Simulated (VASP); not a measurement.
Input of a VASP 6.6.1 run:

The input POSCAR:

```
SnSe2
1.0
    3.7968413870      0.0000000000      0.0000000000
   -1.8984206935      3.2881610953      0.0000000000
    0.0000000000      0.0000000000     30.0650267632
Sn Se
1 2
Direct
    0.0000000000      0.0000000000      0.2993511388
    0.3333333333      0.6666666667      0.3521109358
    0.6666666667      0.3333333333      0.2465913418
```

The input INCAR.step1:

```
SYSTEM = SnSe2
PREC = Accurate
ENCUT = 440
ISMEAR = -1
SIGMA = 0.02
LREAL = .FALSE.
LASPH = .TRUE.
NELM = 200
MAGMOM = 0 0 0 0 0 0 0 0 0
LSORBIT = .TRUE.
GGA_COMPAT = .FALSE.
LDIPOL = .TRUE.
IDIPOL = 3
DIPOL = 0.5 0.5 0.299
NBANDS = 39
GGA = PE
ALGO = Normal
EDIFF = 1E-5
LWAVE = .TRUE.
LCHARG = .FALSE.
NELMDL = -8
```

The input INCAR.step2:

```
SYSTEM = SnSe2
PREC = Accurate
ENCUT = 440
EDIFF = 1E-6
ISMEAR = -1
SIGMA = 0.02
LREAL = .FALSE.
LASPH = .TRUE.
NELM = 200
ALGO = Normal
ISIF = 2
LWAVE = .FALSE.
LCHARG = .FALSE.
MAGMOM = 0 0 0 0 0 0 0 0 0
LORBIT = 11
LSORBIT = .TRUE.
GGA_COMPAT = .FALSE.
LORBMOM = .TRUE.
LDIPOL = .TRUE.
IDIPOL = 3
DIPOL = 0.5 0.5 0.299
METAGGA = R2SCAN
LMIXTAU = .TRUE.
NBANDS = 39
ISTART = 1
```

Contents of KPOINTS:

```
regular mesh
0
G
  12 12 1
  0 0 0
```

Potentials or basis: VASP PAW PBE potentials, release 64 (Sn_d, Se).

Run with:

```sh
$ cat potpaw_PBE.64/Sn_d/POTCAR potpaw_PBE.64/Se/POTCAR > POTCAR
$ cp INCAR.step1 INCAR
$ mpirun -np 1 vasp_ncl > vasp.out
$ cp INCAR.step2 INCAR
$ mpirun -np 1 vasp_ncl > vasp.out
```

(1) Estimate the net moment.

(2) Predict the largest force.

Results:

(1) 0.00 μB per cell.

(2) 0.014 eV/Å.

Caveat: the cell differs from its parent crystal (strain -1.0%); the PAW data sets were made with another functional, which shifts forces and pressure a little.

Timing: the r2SCAN single point with spin-orbit coupling behind this (3 atoms in its input) took 2.5 h of wall time on one MPI rank of virtual AMD Turin. The host was shared with other jobs, which can slow a run.
